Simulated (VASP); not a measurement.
# CoPtO2 (R-3m) in VASP: further runs, part 2 of 2

VASP 6.6.1.

### 4 Single point, PBEsol (biaxial strain in the a-b plane: +6.0 %, then relaxed in part)

The input, INCAR:

```
SYSTEM = CoPtO2
PREC = Accurate
ENCUT = 520
EDIFF = 1E-7
ISMEAR = 0
SIGMA = 0.1
LREAL = .FALSE.
LASPH = .TRUE.
NELM = 100
ALGO = Normal
ISIF = 2
LWAVE = .FALSE.
LCHARG = .TRUE.
GGA = PS
LELF = .TRUE.
LVHAR = .TRUE.
NBANDS = 58
```

The input, KPOINTS:

```
regular mesh
0
G
  12 12 2
  0 0 0
```

The input, POSCAR:

```
CoPtO2
1.0
    2.9787941102      0.0000000000      0.0000000000
   -1.4893970551      2.5797113721      0.0000000000
    0.0000000000      0.0000000000     17.1849783414
Co Pt O
3 3 6
Direct
    0.6666666667      0.3333333333      0.8333333333
    0.3333333333      0.6666666667      0.1666666667
    0.0000000000      0.0000000000      0.5000000000
    0.0000000000      0.0000000000      0.0000000000
    0.6666666667      0.3333333333      0.3333333333
    0.3333333333      0.6666666667      0.6666666667
    0.0000000000      0.0000000000      0.8851611796
    0.3333333333      0.6666666667      0.7815054870
    0.6666666667      0.3333333333      0.2184945130
    0.0000000000      0.0000000000      0.1148388204
    0.3333333333      0.6666666667      0.5518278463
    0.6666666667      0.3333333333      0.4481721537
```

Run with:

```sh
$ cat potpaw_PBE.64/Co/POTCAR potpaw_PBE.64/Pt/POTCAR potpaw_PBE.64/O/POTCAR > POTCAR
$ mpirun -np 1 vasp_std > vasp.out
```

It took 3.2 min on 1 thread of Intel Xeon 6975P-C (Granite Rapids), shared host; peak memory 0.41 GiB.

The run converged. Its results:

| Quantity | Value |
| --- | --- |
| Free energy | -85.1081 eV |
| Pressure | -13.4 GPa |
| Largest force | 0.023 eV/Å |
| Band gap on the k mesh | zero (an odd number of electrons rules out a gap without spin polarisation) |

Forces in eV/Å, atoms in the order of the input:
```
Co   0.000  0.000  0.000
Co   0.000  0.000  0.000
Co   0.000  0.000  0.000
Pt   0.000  0.000  0.000
Pt   0.000  0.000  0.000
Pt   0.000  0.000  0.000
O    0.000  0.000 -0.023
O    0.000  0.000  0.023
O    0.000  0.000 -0.023
O    0.000  0.000  0.023
O    0.000  0.000 -0.023
O    0.000  0.000  0.023
```

Stress tensor (GPa, compression positive):
```
-20.48   0.00   0.00
  0.00 -20.48   0.00
  0.00   0.00   0.71
```

Levels at points of the mesh, in eV from the Fermi level:
| k point | band 46 | band 47 | band 48 | band 49 | band 50 | band 51 |
| --- | --- | --- | --- | --- | --- | --- |
| (0.00, 0.00, 0.00) | -0.87 | -0.58 | -0.58 | 1.57 | 1.57 | 1.57 |
| (0.50, 0.00, 0.00) | 0.08 | 0.47 | 0.47 | 1.40 | 1.40 | 1.45 |
| (0.00, 0.00, 0.50) | -0.61 | -0.61 | -0.54 | 1.43 | 1.43 | 1.81 |
| (0.50, 0.00, 0.50) | 0.18 | 0.18 | 0.72 | 1.23 | 1.26 | 1.64 |

Caveat: the cell differs from its parent crystal (biaxial strain in the a-b plane: +6.0 %, then relaxed in part); the stress differs along the axes, from -20 to 1 GPa; the PAW data sets were made with another functional, which shifts forces and pressure a little; spin-orbit coupling is left out, which moves the levels of the heavy elements; an odd number of electrons without spin polarisation forces a metal; a magnetic or distorted state may lie lower; the run has no spin polarisation; semilocal functionals often make such compounds metallic where correlation or magnetic order opens a gap, which also shifts bond lengths. Spin polarisation is off, so any magnetic state and its effect on volume and gap are missing.

### 5 Single point, PBEsol

The input, INCAR:

```
PREC = Accurate
ENCUT = 520
EDIFF = 1E-6
ISMEAR = 0
SIGMA = 0.1
LREAL = False
LASPH = True
NELM = 80
ALGO = Normal
ISIF = 2
LWAVE = False
LCHARG = True
GGA = PS
LELF = True
LVHAR = True
NBANDS = 24
```

The input, KPOINTS:

```
Automatic mesh
0
Gamma
  18 18 18
```

The input, POSCAR:

```
CoPtO2
1.0
    1.4050915613      0.8112299911      5.8988731690
   -1.4050915613      0.8112299911      5.8988731690
    0.0000000000     -1.6224599823      5.8988731690
Co Pt O
1 1 2
Direct
    0.5000000000      0.5000000000      0.5000000000
    0.0000000000      0.0000000000      0.0000000000
    0.8877632707      0.8877632707      0.8877632707
    0.1122367293      0.1122367293      0.1122367293
```

Run with:

```sh
$ cat potpaw_PBE.64/Co/POTCAR potpaw_PBE.64/Pt/POTCAR potpaw_PBE.64/O/POTCAR > POTCAR
$ mpirun -np 1 vasp_std > vasp.out
```

It took 22 min on 1 thread of Intel Xeon 6975P-C (Granite Rapids), shared host; peak memory 0.8 GiB.

Results (log left out):

```yaml
Free_energy: -28.7456 eV
Pressure: 0.2 GPa
Largest_force: 0.007 eV/Å
Band_gap_on_the_k_mesh: zero (an odd number of electrons rules out a gap without spin polarisation)
```

Forces on the atoms (eV/Å):
```
Co   0.000  0.000  0.000
Pt   0.000  0.000  0.000
O    0.000  0.000 -0.007
O    0.000  0.000  0.007
```

Stress tensor (GPa, compression positive):
```
-0.09  0.00  0.00
 0.00 -0.09  0.00
 0.00  0.00  0.66
```

Levels at points of the mesh, in eV from the Fermi level:
```csv
k point,band 13,band 14,band 15,band 16,band 17,band 18,band 19,band 20
"(0.00, 0.00, 0.00)",-1.94,-1.64,-1.64,-1.50,1.90,1.90,2.87,5.42
"(0.50, 0.00, 0.00)",-1.21,-0.96,0.08,1.04,1.31,1.36,2.43,7.19
"(0.50, 0.50, 0.00)",-1.20,-1.00,0.08,0.17,1.77,2.28,2.43,7.90
"(0.50, 0.50, 0.50)",-1.87,-0.83,-0.71,-0.71,1.43,1.43,4.08,4.46
```

Caveat: the PAW data sets were made with another functional, which shifts forces and pressure a little; spin-orbit coupling is left out, which moves the levels of the heavy elements; an odd number of electrons without spin polarisation forces a metal; a magnetic or distorted state may lie lower; the run has no spin polarisation; semilocal functionals often make such compounds metallic where correlation or magnetic order opens a gap, which also shifts bond lengths.

### 6 Single point, PBEsol

The input, INCAR:

```
SYSTEM = CoPtO2
ALGO = Fast ; EDIFF = 1E-6
ENCUT = 520 ; GGA = PS
ISIF = 2 ; ISMEAR = 0
LASPH = .True. ; LCHARG = .True.
LELF = .True. ; LREAL = .False.
LVHAR = .True. ; LWAVE = .False.
NBANDS = 24 ; NELM = 80
PREC = Accurate ; SIGMA = 0.1
```

The input, KPOINTS:

```
k-points
0
Gamma
  18 18 18
  0 0 0
```

The input, POSCAR:

```
CoPtO2
1.0
    1.4050915611      0.8112299911      5.8988731694
   -1.4050915611      0.8112299911      5.8988731694
    0.0000000000     -1.6224599821      5.8988731694
Co Pt O
1 1 2
Direct
    0.5000000000      0.5000000000      0.5000000000
    0.0000000000      0.0000000000      0.0000000000
    0.8877632707      0.8877632707      0.8877632707
    0.1122367293      0.1122367293      0.1122367293
```

Potentials or basis: VASP PAW PBE potentials, release 64 (Co, Pt, O).

Run with:

```sh
$ cat potpaw_PBE.64/Co/POTCAR potpaw_PBE.64/Pt/POTCAR potpaw_PBE.64/O/POTCAR > POTCAR
$ mpirun -np 1 vasp_std > vasp.out
```

Wall time 83 min (1 thread of Oxide Virtual Turin-like, shared host); peak memory 0.76 GiB.

The run converged. Its results:

```
Free energy            : -28.7456 eV
Pressure               : 0.1 GPa
Largest force          : 0.007 eV/Å
Band gap on the k mesh : zero (an odd number of electrons rules out a gap without spin polarisation)
```

Forces in eV/Å, atoms in the order of the input:
```
Co   0.000  0.000  0.000
Pt   0.000  0.000  0.000
O    0.000  0.000 -0.007
O    0.000  0.000  0.007
```

Stress tensor (GPa, compression positive):
```
-0.17  0.00  0.00
 0.00 -0.17  0.00
 0.00  0.00  0.61
```

Levels at points of the mesh, in eV from the Fermi level:
```tsv
k point	band 12	band 13	band 14	band 15	band 16	band 17	band 18	band 19	band 20	band 21
(0.00, 0.00, 0.00)	-1.94	-1.94	-1.64	-1.64	-1.50	1.90	1.90	2.87	5.42	9.07
(0.50, 0.00, 0.00)	-1.44	-1.21	-0.96	0.08	1.04	1.31	1.36	2.43	7.20	9.90
(0.50, 0.50, 0.00)	-1.85	-1.20	-1.00	0.08	0.18	1.77	2.29	2.43	7.90	8.90
(0.50, 0.50, 0.50)	-1.86	-1.86	-0.83	-0.71	-0.71	1.44	1.44	4.08	4.46	8.60
```

Caveat: the PAW data sets were made with another functional, which shifts forces and pressure a little; spin-orbit coupling is left out, which moves the levels of the heavy elements; an odd number of electrons without spin polarisation forces a metal; a magnetic or distorted state may lie lower; the run has no spin polarisation; semilocal functionals often make such compounds metallic where correlation or magnetic order opens a gap, which also shifts bond lengths.

### 7 The runs side by side

| cell | k mesh | gap on the mesh (eV) | pressure (GPa) | largest force (eV/Å) |
| --- | --- | --- | --- | --- |
| a = 2.923, b = 2.923, c = 17.360 Å, angles 90.0, 90.0, 120.0°, 12 atoms, atomic positions A | 12 × 12 × 2 | none | -9.9 | 0.02 |
| a = 2.979, b = 2.979, c = 17.060 Å, angles 90.0, 90.0, 120.0°, 12 atoms, atomic positions A | 12 × 12 × 2 | none | -10.9 | 0.61 |
| a = 2.979, b = 2.979, c = 17.185 Å, angles 90.0, 90.0, 120.0°, 12 atoms, atomic positions B | 12 × 12 × 2 | none | -13.4 | 0.02 |
| a = 6.118 Å, angles 26.6°, 4 atoms, atomic positions C | 18 × 18 × 18 | none | 0.1 | 0.01 |

Alike in all rows: task single point; level PBEsol; potentials or basis VASP PAW PBE potentials, release 64 (Co, Pt, O); no spin polarisation; cutoff (eV) 520; smearing gaussian 0.1 eV.

Caveats: the PAW data sets were made with another functional, which shifts forces and pressure a little; spin-orbit coupling is left out, which moves the levels of the heavy elements; an odd number of electrons without spin polarisation forces a metal; a magnetic or distorted state may lie lower; the run has no spin polarisation; semilocal functionals often make such compounds metallic where correlation or magnetic order opens a gap, which also shifts bond lengths; the stress differs along the axes, from -15 to 1 GPa (at least some runs).

Total energies depend on the potentials used, so only differences within one code and one set of settings carry meaning.
